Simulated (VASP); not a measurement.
# BN (zincblende type) (F-43m) in VASP: relaxation of cell and atoms with PBE

Aim: the relaxation of cell and atoms of BN (zincblende type) with PBE.

Everything below comes from runs of VASP 6.6.1. Logs are shortened: lines on timing, memory, paths and dates and some standing lists are left out, and cuts for length are marked.

**1. The cell of the first run**

It takes space group F-43m (No. 216, cubic). Conventional cell: a = 4.309 Å, b = 4.309 Å, c = 4.309 Å, α = 90.00°, β = 90.00°, γ = 90.00°. Within 2.5 Å of B (site symmetry -43m) lie 4 N at 1.87 Å. Within 2.5 Å of N (site symmetry -43m) lie 4 B at 1.87 Å.

**2. Relaxation of cell and atoms, PBE**

The input, INCAR:

```
PREC = Accurate
ENCUT = 600
EDIFF = 1E-7
ISMEAR = -1
SIGMA = 0.02
LREAL = F
LASPH = T
NELM = 120
ALGO = Normal
ISIF = 3
LWAVE = F
LCHARG = F
GGA = PE
IBRION = 2
NSW = 60
EDIFFG = -0.005
GGA_COMPAT = F
NELMIN = 4
```

The input, KPOINTS:

```
Automatic mesh
0
Gamma
  13 13 13
```

The input, POSCAR:

```
BN
1.0
    0.0000000000      2.1544346900      2.1544346900
    2.1544346900      0.0000000000      2.1544346900
    2.1544346900      2.1544346900      0.0000000000
B N
1 1
Direct
    0.0000000000      0.0000000000      0.0000000000
    0.2500000000      0.2500000000      0.2500000000
```

Potentials or basis: VASP PAW PBE potentials, release 64 (B, N).

Launch:

```bash
> cat potpaw_PBE.64/B/POTCAR potpaw_PBE.64/N/POTCAR > POTCAR
> mpirun -np 1 vasp_std > vasp.out
```

OUTCAR:

```text
PREC = Accurate
   ENCUT = 600
   EDIFF = 1E-7
   ISMEAR = -1
   LREAL = F
   LASPH = T
   NELM = 120
   ISIF = 3
   GGA = PE
   IBRION = 2
   NSW = 60
   EDIFFG = -0.005
   NELMIN = 4

 ion  position               nearest neighbor table
   1  0.000  0.000  0.000-   2 1.87   2 1.87   2 1.87   2 1.87
   2  0.250  0.250  0.250-   1 1.87   1 1.87   1 1.87   1 1.87

  LATTYP: Found a face centered cubic cell.
 ALAT       =     4.3088693800

  Lattice vectors:

 A1 = (   0.0000000000,   2.1544346900,   2.1544346900)
 A2 = (   2.1544346900,   0.0000000000,   2.1544346900)
 A3 = (   2.1544346900,   2.1544346900,   0.0000000000)

Analysis of symmetry for initial positions (statically):
=====================================================================
 Subroutine PRICEL returns:
 Original cell was already a primitive cell.

 Routine SETGRP: Setting up the symmetry group for a
 face centered cubic supercell.

 Subroutine GETGRP returns: Found 24 space group operations
 (whereof 24 operations were pure point group operations)
 out of a pool of 48 trial point group operations.

The static configuration has the point symmetry T_d .

Analysis of symmetry for dynamics (positions and initial velocities):
=====================================================================
 Subroutine PRICEL returns:
 Original cell was already a primitive cell.

 Routine SETGRP: Setting up the symmetry group for a
 face centered cubic supercell.

 Subroutine GETGRP returns: Found 24 space group operations
 (whereof 24 operations were pure point group operations)
 out of a pool of 48 trial point group operations.

The dynamic configuration has the point symmetry T_d .

 Subroutine INISYM returns: Found 24 space group operations
 (whereof 24 operations are pure point group operations),
 and found     1 'primitive' translations

----------------------------------------------------------------------------------------

                                     Primitive cell

  volume of cell :      20.0000

  direct lattice vectors                    reciprocal lattice vectors
     0.000000000  2.154434690  2.154434690    -0.232079442  0.232079442  0.232079442
     2.154434690  0.000000000  2.154434690     0.232079442 -0.232079442  0.232079442
     2.154434690  2.154434690  0.000000000     0.232079442  0.232079442 -0.232079442

  length of vectors
     3.046830758  3.046830758  3.046830758     0.401973384  0.401973384  0.401973384

  position of ions in fractional coordinates (direct lattice)
     0.000000000  0.000000000  0.000000000
     0.250000000  0.250000000  0.250000000

[... 29 lines left out ...]
 Found     84 irreducible k-points:

 Following reciprocal coordinates:
            Coordinates               Weight
  0.000000  0.000000  0.000000      1.000000
  0.076923  0.000000  0.000000      8.000000
  0.153846  0.000000  0.000000      8.000000
  0.230769  0.000000  0.000000      8.000000
  0.307692  0.000000  0.000000      8.000000
  0.384615  0.000000  0.000000      8.000000
[... 16 lines left out ...]
  0.384615  0.153846  0.000000     24.000000
  0.461538  0.153846  0.000000     24.000000
 [... further k-points ...]
   k-points           NKPTS =     84   k-points in BZ     NKDIM =     84   number of bands    NBANDS=      8
   number of dos      NEDOS =    301   number of ions     NIONS =      2
   total plane-waves  NPLWV =  13824
   dimension x,y,z NGX =    24 NGY =   24 NGZ =   24
   dimension x,y,z NGXF=    48 NGYF=   48 NGZF=   48
   ions per type =               1   1
   NGX,Y,Z   is equivalent  to a cutoff of  13.10, 13.10, 13.10 a.u.
   NGXF,Y,Z  is equivalent  to a cutoff of  26.19, 26.19, 26.19 a.u.
 SYSTEM =  unknown system
   PREC   = accura    normal or accurate (medium, high low for compatibility)
   ISTART =      0    job   : 0-new  1-cont  2-samecut
   ICHARG =      2    charge: 1-file 2-atom 10-const
   ISPIN  =      1    spin polarized calculation?
   LNONCOLLINEAR =      F non collinear calculations
   LSORBIT =      F    spin-orbit coupling
   LASPH  =      T    aspherical Exc in radial PAW
   ENCUT  =  600.0 eV  44.10 Ry    6.64 a.u.   6.09  6.09  6.09*2*pi/ulx,y,z
   NELM   =    120;   NELMIN=  4; NELMDL= -5     # of ELM steps
   EDIFF  = 0.1E-06   stopping-criterion for ELM
   LREAL  =      F    real-space projection
   EDIFFG = -.5E-02   stopping-criterion for IOM
   NSW    =     60    number of steps for IOM
   IBRION =      2    ionic relax: 0-MD 1-quasi-New 2-CG
   NFREE  =      1    steps in history (QN), initial steepest desc. (CG)
   ISIF   =      3    stress and relaxation
   ISYM   =      2    0-nonsym 1-usesym 2-fastsym
   POTIM  = 0.5000    time-step for ionic-motion
   TEBEG  =    0.0;   TEEND  =   0.0 temperature during run
   PSTRESS=    0.0 pullay stress
   NELECT =       8.0000    total number of electrons
   NUPDOWN=      -1.0000    fix difference up-down
   EMIN   =  10.00;   EMAX   =-10.00  energy-range for DOS
   EFERMI =   0.00;   METHOD = LEGACY
   ISMEAR =    -1;   SIGMA  =   0.02  broadening in eV -4-tet -1-fermi 0-gaus
   EFERMI_NEDOS =   21; number of points for ismear=-14 and -15
   IALGO  =     38    algorithm
   IMIX   =      4    mixing-type and parameters
     AMIX     =   0.40;   BMIX     =  1.00
     AMIX_MAG =   1.60;   BMIX_MAG =  1.00
  volume/ion in A,a.u.               =      10.00        67.48
  Fermi-wavevector in a.u.,A,eV,Ry     =   1.206225  2.279434 19.796173  1.454978
  Thomas-Fermi vector in A             =   2.341898
   LORBIT       =      0    0 simple, 1 ext, 2 COOP (PROOUT), +10 PAW based schemes
   GGA     = PE    functional components
   LHFCALC =     F    Hartree Fock is set to
   AEXX    =    0.0000 exact exchange contribution
   IVDW    =     0    specifies the selected vdW correction
   LEPSILON=     F    determine dielectric tensor
   LRPA    =     F    only Hartree local field effects (RPA)
 conjugate gradient relaxation of ions
 non-spin polarized calculation
  energy-cutoff  :      600.00
  volume of cell :       20.00
 maximum number of plane-waves:       684
   NGX = 13   NGY = 13   NGZ = 13

--------------------------------------- Ionic step        1  -------------------------------------------

 number of electron       7.9999999 magnetization

 Free energy of the ion-electron system (eV)
  ---------------------------------------------------
  ext. energy  EPLUGINS =         0.00000000
  ---------------------------------------------------
  free energy    TOTEN  =       -14.72886580 eV

  energy without entropy =      -14.72886580  energy(sigma->0) =      -14.72886580

 E-fermi :   2.4937     XC(G=0): -10.3964

 val. band max:        2.1421167294   @ k =   0.0000   0.0000   0.0000
 cond. band min:       5.2788867216   @ k =   0.0000   0.0000   0.0000
 fundamental gap:      3.1367699922
 Fermi energy:         2.4936545601
[... 716 lines left out ...]
--------------------------------------- Ionic step        6  -------------------------------------------

 number of electron       8.0000000 magnetization

 Free energy of the ion-electron system (eV)
  ---------------------------------------------------
  ext. energy  EPLUGINS =         0.00000000
  ---------------------------------------------------
  free energy    TOTEN  =       -17.46868618 eV

  energy without entropy =      -17.46868618  energy(sigma->0) =      -17.46868618

 E-fermi :   7.7126     XC(G=0): -12.7786

 val. band max:        7.2939583258   @ k =   0.0000   0.0000   0.0000
 cond. band min:      11.8159105701   @ k =   0.4615   0.4615   0.0000
 fundamental gap:      4.5219522443
 Fermi energy:         7.7126343127
[... 293 lines left out ...]
  FREE ENERGIE OF THE ION-ELECTRON SYSTEM (eV)
  ---------------------------------------------------
  free  energy   TOTEN  =       -17.4686861824 eV

  energy  without entropy=      -17.4686861824  energy(sigma->0) =      -17.46868618

 reached required accuracy - stopping structural energy minimisation
```

OSZICAR:

```text
N       E                     dE             d eps       ncg     rms          rms(c)
DAV:   1     0.149970839999E+02    0.14997E+02   -0.49587E+03  1352   0.105E+03
DAV:   2    -0.148342222814E+02   -0.29831E+02   -0.29244E+02  2104   0.166E+02
[... 50 lines left out ...]
   5 F= -.17468197E+02 E0= -.17468197E+02  d E =-.869034E-04
       N       E                     dE             d eps       ncg     rms          rms(c)
DAV:   1    -0.174692709896E+02   -0.10740E-02   -0.18512E-02  1472   0.144E+00    0.176E-01
DAV:   2    -0.174687183823E+02    0.55261E-03   -0.25905E-03  1760   0.441E-01    0.475E-02
DAV:   3    -0.174686937635E+02    0.24619E-04   -0.63389E-05  1560   0.857E-02    0.197E-02
DAV:   4    -0.174686860941E+02    0.76694E-05   -0.11531E-05  1568   0.322E-02    0.523E-03
DAV:   5    -0.174686861824E+02   -0.88338E-07   -0.34293E-07  1632   0.547E-03
   6 F= -.17468686E+02 E0= -.17468686E+02  d E =-.576029E-03
```

CONTCAR:

```text
BN
   1.00000000000000
    -0.0000000000000000    1.8129208694339396    1.8129208694339396
     1.8129208694339396    0.0000000000000000    1.8129208694339396
     1.8129208694339396    1.8129208694339396   -0.0000000000000000
  B               N
     1     1
Direct
     0.0000000000000000    0.0000000000000000    0.0000000000000000
     0.2500000000000000    0.2500000000000000    0.2500000000000000

  0.00000000E+00  0.00000000E+00  0.00000000E+00
  0.00000000E+00  0.00000000E+00  0.00000000E+00
```

Wall time 30 s (1 thread of Intel Xeon 8481C, shared host); peak memory 0.14 GiB.

Results:

```
Free energy                           : -17.4687 eV
Relaxed volume                        : 5.96 Å³/atom
Relaxed cell                          : a = 2.564 Å, b = 2.564 Å, c = 2.564 Å, α = 60.00°, β = 60.00°, γ = 60.00°
Space group after relaxing (to 0.1 Å) : F-43m (No. 216)
Energy gained by relaxing             : 1369.9 meV/atom
Ionic steps                           : 6
Pressure after relaxing               : 0.0 GPa
Band gap on the k mesh                : 4.52 eV (least direct gap 8.78 eV)
```

Step by step:
```tsv
step	energy change (eV)	largest force (eV/Å)	pressure (GPa)	volume (Å³)
1	0.0000	0.0000	-70.66	20.00
2	-2.1200	0.0000	107.30	9.76
3	-2.7395	0.0000	-1.77	11.97
4	-2.7392	0.0000	2.44	11.84
5	-2.7393	0.0000	-2.19	11.99
6	-2.7398	0.0000	0.01	11.92
```

Final structure:
```xyz
2
Lattice="0.0000 1.8129 1.8129 1.8129 0.0000 1.8129 1.8129 1.8129 0.0000" Properties=species:S:1:pos:R:3 pbc="T T T"
B     0.0000    0.0000    0.0000
N     0.9065    0.9065    0.9065
```

Levels at points of the mesh, in eV from the valence-band top:
| k point | band 1 | band 2 | band 3 | band 4 | band 5 | band 6 | band 7 | band 8 |
| --- | --- | --- | --- | --- | --- | --- | --- | --- |
| (0.00, 0.00, 0.00) | -20.13 | 0.00 | 0.00 | 0.00 | 8.78 | 8.78 | 8.78 | 10.21 |

Caveat: the volume moved by over 15 % at a fixed basis, so the end points are rough; an odd mesh through Γ misses points on the zone boundary, where band edges can lie.
